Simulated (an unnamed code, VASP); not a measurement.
Two plane-wave programs on ZnS

```xyz
4
Lattice="3.8227 0.0000 0.0000 -1.9114 3.3106 0.0000 0.0000 0.0000 6.4485" Properties=species:S:1:pos:R:3 pbc="T T T"
Zn    0.0000    2.2070    0.0000
Zn    1.9114    1.1035    3.2243
S     0.0000    2.2070    2.4169
S     1.9114    1.1035    5.6412
```

Change from the starting cell: z stretched by +3 %, ions relaxed.

Alike in both runs: task relaxation of the atoms; functional PBE; k mesh 13 × 13 × 7; occupations fermi-dirac, width 0.02 eV; no spin polarisation.

|  | VASP | unnamed code |
| --- | --- | --- |
| version | VASP 6.6.1 | unnamed code |
| potentials or method | VASP PAW PBE potentials, release 64 (Zn, S) | plane-wave PAW, scalar-relativistic |
| plane-wave cutoff (eV) | 520 | 420 |
| valence electrons in the cell | 36 | 36 |

|  | VASP | unnamed code | unnamed code less VASP |
| --- | --- | --- | --- |
| gap on the k mesh at the Fermi level, each at its own relaxed structure (eV) | 1.94 | 1.94 | -0.003 |

The unnamed code's warnings: stress scf threshold loose.

How long it took:

- unnamed code: 37 s of wall time on 1 thread of an Intel Xeon 6975P-C (Granite Rapids), started by `dft run input.yaml --threads 1 --pin off --max-ram 3072MiB --backend cpu --events-out ev --progress --plain --runs-dir out`.

Each run was timed once on a host shared with other jobs, which can slow it. The unnamed code's time covers its whole relaxation, of 4 steps. The unnamed code was a development build. These times show the scale of the cost.
